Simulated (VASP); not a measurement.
# NbGeS (P1) in VASP: density of states with PBE

Aim: the density of states of NbGeS with PBE.

Program: VASP 6.6.1. These are calculated values, not measurements. Logs are shortened: lines on timing, memory, paths and dates and some standing lists are left out, and cuts for length are marked.

**1. The cell of the first run**

The typed cell holds 6 atoms: a = 4.719 Å, b = 3.355 Å, c = 6.521 Å, α = 74.83°, β = 110.01°, γ = 88.49°.

**2. Density of states, PBE**

POSCAR reads:

```
NbGeS
1.0
    0.0614270000      0.0333020000      4.7181350000
    3.3547300000      0.0259380000      0.0446960000
    1.6914660000      5.8651340000     -2.2948550000
Nb Ge S
2 2 2
Direct
    0.6348260000      0.9073440000      0.2441530000
    0.3856430000      0.1056080000      0.7501920000
    0.2328050000      0.5095100000      0.9881460000
    0.7383300000      0.5055730000      0.9875470000
    0.1965440000      0.8498750000      0.4117960000
    0.7876430000      0.2291740000      0.5804350000
```

INCAR.step1 reads:

```
  PREC = Accurate
  ENCUT = 520
  EDIFF = 1E-7
  ISMEAR = -1
  SIGMA = 0.1
  LREAL = False
  LASPH = True
  NELM = 100
  ALGO = Normal
  ISIF = 2
  LWAVE = False
  LCHARG = True
  LMAXMIX = 4
  GGA = PE
  NBANDS = 42
```

KPOINTS.step1 reads:

```
Automatic mesh
0
Gamma
  4 6 3
```

INCAR.step2 reads:

```
  PREC = Accurate
  ENCUT = 520
  EDIFF = 1E-7
  ISMEAR = -5
  SIGMA = 0.1
  LREAL = False
  LASPH = True
  NELM = 100
  ALGO = Normal
  ISIF = 2
  LWAVE = False
  LCHARG = False
  LMAXMIX = 4
  GGA = PE
  LORBIT = 11
  NBANDS = 42
  NEDOS = 1001
  ICHARG = 11
```

KPOINTS.step2 reads:

```
Automatic mesh
0
Gamma
  6 9 5
```

Potentials or basis: VASP PAW PBE potentials, release 64 (Nb_sv, Ge_d, S).

Started as:

```bash
$ cat potpaw_PBE.64/Nb_sv/POTCAR potpaw_PBE.64/Ge_d/POTCAR potpaw_PBE.64/S/POTCAR > POTCAR
$ cp INCAR.step1 INCAR
$ cp KPOINTS.step1 KPOINTS
$ mpirun -np 1 vasp_std > vasp.out
$ cp INCAR.step2 INCAR
$ cp KPOINTS.step2 KPOINTS
$ mpirun -np 1 vasp_std > vasp.out
```

OUTCAR:

```text
PREC = Accurate
   ENCUT = 520
   EDIFF = 1E-7
   ISMEAR = -5
   LREAL = False
   LASPH = True
   NELM = 100
   ISIF = 2
   GGA = PE
   LORBIT = 11
   ICHARG = 11

 ion  position               nearest neighbor table
   1  0.635  0.907  0.244-   4 2.43   5 2.48   3 2.52   4 2.56   6 2.59   6 2.59   5 2.64   3 2.70
                             2 2.91
   2  0.386  0.106  0.750-   4 2.38   5 2.47   3 2.48   6 2.50   4 2.53   3 2.56   6 2.63   5 2.75
                             1 2.91
   3  0.233  0.510  0.988-   4 2.33   4 2.39   2 2.48   1 2.52   2 2.56   1 2.70
   4  0.738  0.506  0.988-   3 2.33   2 2.38   3 2.39   1 2.43   2 2.53   1 2.56
   5  0.197  0.850  0.412-   2 2.47   1 2.48   1 2.64   2 2.75
   6  0.788  0.229  0.580-   2 2.50   1 2.59   1 2.59   2 2.63

  LATTYP: Found a triclinic cell.
 ALAT       =     8.0410736917
 B/A-ratio  =     1.8599592914
 C/A-ratio  =     0.4172487564
 COS(alpha) =     0.0045189535
 COS(beta)  =     0.6223322549
 COS(gamma) =     0.7509566001

  Lattice vectors:

 A1 = (  -5.0179940000,   5.8132580000,  -2.3842470000)
 A2 = (  -0.0332250000,  11.6710280000,  -9.3525410000)
 A3 = (  -3.3547300000,  -0.0259380000,  -0.0446960000)

Analysis of symmetry for initial positions (statically):
=====================================================================
 Subroutine PRICEL returns:
 Original cell was already a primitive cell.

 Routine SETGRP: Setting up the symmetry group for a
 triclinic supercell.

 Subroutine GETGRP returns: Found  1 space group operations
 (whereof  1 operations were pure point group operations)
 out of a pool of  2 trial point group operations.

The static configuration has the point symmetry C_1 .

Analysis of symmetry for dynamics (positions and initial velocities):
=====================================================================
 Subroutine PRICEL returns:
 Original cell was already a primitive cell.

 Routine SETGRP: Setting up the symmetry group for a
 triclinic supercell.

 Subroutine GETGRP returns: Found  1 space group operations
 (whereof  1 operations were pure point group operations)
 out of a pool of  2 trial point group operations.

The dynamic configuration has the point symmetry C_1 .

 Subroutine INISYM returns: Found  1 space group operations
 (whereof  1 operations are pure point group operations),
 and found     1 'primitive' translations

----------------------------------------------------------------------------------------

                                     Primitive cell

  volume of cell :      92.8659

  direct lattice vectors                    reciprocal lattice vectors
     0.061427000  0.033302000  4.718135000    -0.003463834  0.083714496  0.211402368
     3.354730000  0.025938000  0.044696000     0.298806366 -0.087454409 -0.003272982
     1.691466000  5.865134000 -2.294855000    -0.001301775  0.170410520 -0.001185860

  length of vectors
     4.718652369  3.355127998  6.521289254     0.227400696  0.311358685  0.170419618

  position of ions in fractional coordinates (direct lattice)
     0.634826000  0.907344000  0.244153000
     0.385643000  0.105608000  0.750192000
     0.232805000  0.509510000  0.988146000
     0.738330000  0.505573000  0.987547000
     0.196544000  0.849875000  0.411796000
     0.787643000  0.229174000  0.580435000

  ion indices of the primitive-cell ions
   primitive index   ion index
                 1           1
                 2           2
                 3           3
                 4           4
                 5           5
                 6           6

----------------------------------------------------------------------------------------

 KPOINTS: Automatic mesh

Automatic generation of k-mesh.
 Grid dimensions read from file:
 generate k-points for:    6    9    5

 Generating k-lattice:

  Cartesian coordinates                     Fractional coordinates (reciprocal lattice)
    -0.000577306  0.013952416  0.035233728     0.166666667  0.000000000 -0.000000000
     0.033200707 -0.009717157 -0.000363665     0.000000000  0.111111111  0.000000000
    -0.000260355  0.034082104 -0.000237172    -0.000000000 -0.000000000  0.200000000

  Length of vectors
     0.037900116  0.034595409  0.034083924

  Shift w.r.t. Gamma in fractional coordinates (k-lattice)
     0.000000000  0.000000000  0.000000000

 TETIRR: Found    808 inequivalent tetrahedra from     1620

 Subroutine IBZKPT returns following result:
 ===========================================

 Found    136 irreducible k-points:

 Following reciprocal coordinates:
            Coordinates               Weight
  0.000000  0.000000  0.000000      1.000000
  0.166667 -0.000000 -0.000000      2.000000
  0.333333 -0.000000 -0.000000      2.000000
  0.500000 -0.000000  0.000000      1.000000
  0.000000  0.111111  0.000000      2.000000
  0.166667  0.111111  0.000000      2.000000
[... 16 lines left out ...]
  0.000000  0.444444  0.000000      2.000000
  0.166667  0.444444 -0.000000      2.000000
 [... further k-points ...]
   k-points           NKPTS =    136   k-points in BZ     NKDIM =    136   number of bands    NBANDS=     42
   number of dos      NEDOS =   1001   number of ions     NIONS =      6
   total plane-waves  NPLWV =  50400
   dimension x,y,z NGX =    36 NGY =   28 NGZ =   50
   dimension x,y,z NGXF=    72 NGYF=   56 NGZF=  100
   ions per type =               2   2   2
   NGX,Y,Z   is equivalent  to a cutoff of  12.68, 13.87, 12.75 a.u.
   NGXF,Y,Z  is equivalent  to a cutoff of  25.37, 27.75, 25.49 a.u.
 SYSTEM =  unknown system
   PREC   = accura    normal or accurate (medium, high low for compatibility)
   ISTART =      0    job   : 0-new  1-cont  2-samecut
   ICHARG =     11    charge: 1-file 2-atom 10-const
   ISPIN  =      1    spin polarized calculation?
   LNONCOLLINEAR =      F non collinear calculations
   LSORBIT =      F    spin-orbit coupling
   LASPH  =      T    aspherical Exc in radial PAW
   ENCUT  =  520.0 eV  38.22 Ry    6.18 a.u.   8.77  6.24 12.13*2*pi/ulx,y,z
   NELM   =    100;   NELMIN=  2; NELMDL=  0     # of ELM steps
   EDIFF  = 0.1E-06   stopping-criterion for ELM
   LREAL  =      F    real-space projection
   EDIFFG = 0.1E-05   stopping-criterion for IOM
   NSW    =      0    number of steps for IOM
   IBRION =     -1    ionic relax: 0-MD 1-quasi-New 2-CG
   NFREE  =      0    steps in history (QN), initial steepest desc. (CG)
   ISIF   =      2    stress and relaxation
   ISYM   =      2    0-nonsym 1-usesym 2-fastsym
   POTIM  = 0.5000    time-step for ionic-motion
   TEBEG  =    0.0;   TEEND  =   0.0 temperature during run
   PSTRESS=    0.0 pullay stress
   NELECT =      66.0000    total number of electrons
   NUPDOWN=      -1.0000    fix difference up-down
   EMIN   =  10.00;   EMAX   =-10.00  energy-range for DOS
   EFERMI =   0.00;   METHOD = LEGACY
   ISMEAR =    -5;   SIGMA  =   0.10  broadening in eV -4-tet -1-fermi 0-gaus
   EFERMI_NEDOS =   21; number of points for ismear=-14 and -15
   IALGO  =     38    algorithm
   IMIX   =      4    mixing-type and parameters
     AMIX     =   0.40;   BMIX     =  1.00
     AMIX_MAG =   1.60;   BMIX_MAG =  1.00
  volume/ion in A,a.u.               =      15.48       104.45
  Fermi-wavevector in a.u.,A,eV,Ry     =   1.460957  2.760808 29.040209  2.134395
  Thomas-Fermi vector in A             =   2.577345
   LORBIT       =     11    0 simple, 1 ext, 2 COOP (PROOUT), +10 PAW based schemes
   GGA     = PE    functional components
   LHFCALC =     F    Hartree Fock is set to
   AEXX    =    0.0000 exact exchange contribution
   IVDW    =     0    specifies the selected vdW correction
   LEPSILON=     F    determine dielectric tensor
   LRPA    =     F    only Hartree local field effects (RPA)
 non-spin polarized calculation
 Fermi weights with tetrahedron method with Bloechl corrections
  energy-cutoff  :      520.00
  volume of cell :       92.87
 maximum number of plane-waves:      2520

 number of electron      65.9999996 magnetization

 Free energy of the ion-electron system (eV)
  ---------------------------------------------------
  ext. energy  EPLUGINS =         0.00000000
  ---------------------------------------------------
  free energy    TOTEN  =       -39.27377300 eV

  energy without entropy =      -39.27377300  energy(sigma->0) =      -39.27377300

 E-fermi :  10.1580     XC(G=0): -12.1451

 val. band max:       10.3198407545   @ k =   0.5000  -0.2222   0.2000
 cond. band min:      10.0222935825   @ k =   0.1667  -0.1111   0.2000
 fundamental gap:     -0.2975471721
 Fermi energy:        10.1579673233

 k-point     1 :       0.0000    0.0000    0.0000
  band No.  band energies     occupation
      1     -44.8602      2.00000
      2     -44.7368      2.00000
      3     -21.2968      2.00000
      4     -21.0753      2.00000
      5     -20.9633      2.00000
      6     -20.8641      2.00000
[... 34 lines left out ...]
     41      14.1162      0.00000
     42      15.3184      0.00000

 k-point     2 :       0.1667   -0.0000   -0.0000
  band No.  band energies     occupation
      1     -44.8600      2.00000
      2     -44.7369      2.00000
      3     -21.2921      2.00000
      4     -21.0796      2.00000
      5     -20.9658      2.00000
      6     -20.8645      2.00000
[... 34 lines left out ...]
     41      14.4331      0.00000
     42      15.7670      0.00000

 k-point     3 :       0.3333   -0.0000   -0.0000
  band No.  band energies     occupation
      1     -44.8597      2.00000
      2     -44.7370      2.00000
      3     -21.2822      2.00000
      4     -21.0886      2.00000
      5     -20.9705      2.00000
      6     -20.8654      2.00000
[... 34 lines left out ...]
     41      14.7580      0.00000
     42      15.3785      0.00000

 k-point     4 :       0.5000   -0.0000    0.0000
  band No.  band energies     occupation
      1     -44.8596      2.00000
      2     -44.7371      2.00000
      3     -21.2770      2.00000
      4     -21.0935      2.00000
      5     -20.9727      2.00000
      6     -20.8658      2.00000
[... 844 lines left out ...]
     41      15.0569      0.00000
     42      16.2515      0.00000

 k-point    23 :       0.0000    0.4444    0.0000
  band No.  band energies     occupation
      1     -44.8430      2.00000
      2     -44.7203      2.00000
      3     -21.2446      2.00000
      4     -21.1262      2.00000
      5     -21.0503      2.00000
      6     -21.0272      2.00000
[... 34 lines left out ...]
     41      15.1987      0.00000
     42      16.6087      0.00000

 k-point    24 :       0.1667    0.4444   -0.0000
  band No.  band energies     occupation
      1     -44.8430      2.00000
      2     -44.7203      2.00000
      3     -21.2435      2.00000
      4     -21.1260      2.00000
      5     -21.0523      2.00000
      6     -21.0287      2.00000
[... 34 lines left out ...]
     41      15.4038      0.00000
     42      15.9011      0.00000

 [... further k-points ...]

------------------------ aborting loop because EDIFF is reached ----------------------------------------

  FORCE on cell =-STRESS in cart. coord.  units (eV):
  Direction    XX          YY          ZZ          XY          YZ          ZX
  --------------------------------------------------------------------------------------
  -------------------------------------------------------------------------------------
  Total       16.3130761     15.5779259     18.7887465     -3.1150911     -0.5128077     -1.4577653
  in kB      281.4428684    268.7596205    324.1546036    -53.7434002     -8.8472627    -25.1502322
  external PRESSURE =     291.4523642 kB  Pullay stress =       0.0000000 kB

 VOLUME and BASIS-vectors are now :
 -----------------------------------------------------------------------------
  energy-cutoff  :      520.00
  volume of cell :       92.87
      direct lattice vectors                 reciprocal lattice vectors
     0.061427000  0.033302000  4.718135000    -0.003463834  0.083714496  0.211402368
     3.354730000  0.025938000  0.044696000     0.298806366 -0.087454409 -0.003272982
     1.691466000  5.865134000 -2.294855000    -0.001301775  0.170410520 -0.001185860

 POSITION                                       TOTAL-FORCE (eV/Angst)
 -----------------------------------------------------------------------------------
      3.49587      1.47667      2.47545        -1.479288      4.449083     -1.692318
      1.64690      4.41556      0.10265         2.581626     -5.323536     -1.424122
      3.39498      5.81658     -1.14647         0.281206      0.673728     -2.151036
      3.41182      5.82980      1.23986        -0.241488      0.566094      3.772093
      3.55971      2.44383      0.02030        -1.110629     -0.191423      0.997424
      1.79899      3.43650      2.39444        -0.031426     -0.173947      0.497959
 -----------------------------------------------------------------------------------
    total drift:                               -0.000242     -0.007243      0.002583

  FREE ENERGIE OF THE ION-ELECTRON SYSTEM (eV)
  ---------------------------------------------------
  free  energy   TOTEN  =       -39.2737729986 eV

  energy  without entropy=      -39.2737729986  energy(sigma->0) =      -39.27377300

 total charge

# of ion       s       p       d       tot
------------------------------------------
    1        2.172   6.046   2.547  10.764
    2        2.179   6.054   2.617  10.850
    3        1.170   1.453  10.092  12.715
    4        1.174   1.545  10.117  12.836
    5        1.339   2.369   0.000   3.708
    6        1.338   2.371   0.000   3.709
--------------------------------------------------
tot          9.373  19.837  25.372  54.583
```

It took 17 min on 1 thread of AMD EPYC 7R13 (Zen 3), shared host; peak memory 0.5 GiB.

Results:

```yaml
Valence_electrons_inside_the_program's_atomic_spheres: Nb 10.76, 10.85; Ge 12.71, 12.84; S 3.71
```

Levels at points of the mesh, in eV from the Fermi level:
| k point | band 30 | band 31 | band 32 | band 33 | band 34 | band 35 | band 36 | band 37 |
| --- | --- | --- | --- | --- | --- | --- | --- | --- |
| (0.00, 0.00, 0.00) | -1.70 | -1.29 | -0.61 | 0.19 | 0.53 | 0.95 | 2.06 | 2.42 |
| (0.50, 0.00, 0.00) | -1.86 | -1.03 | -0.45 | -0.24 | -0.10 | 0.62 | 1.72 | 2.23 |

Caveat: tetrahedron occupations give inexact forces and stress in metals.
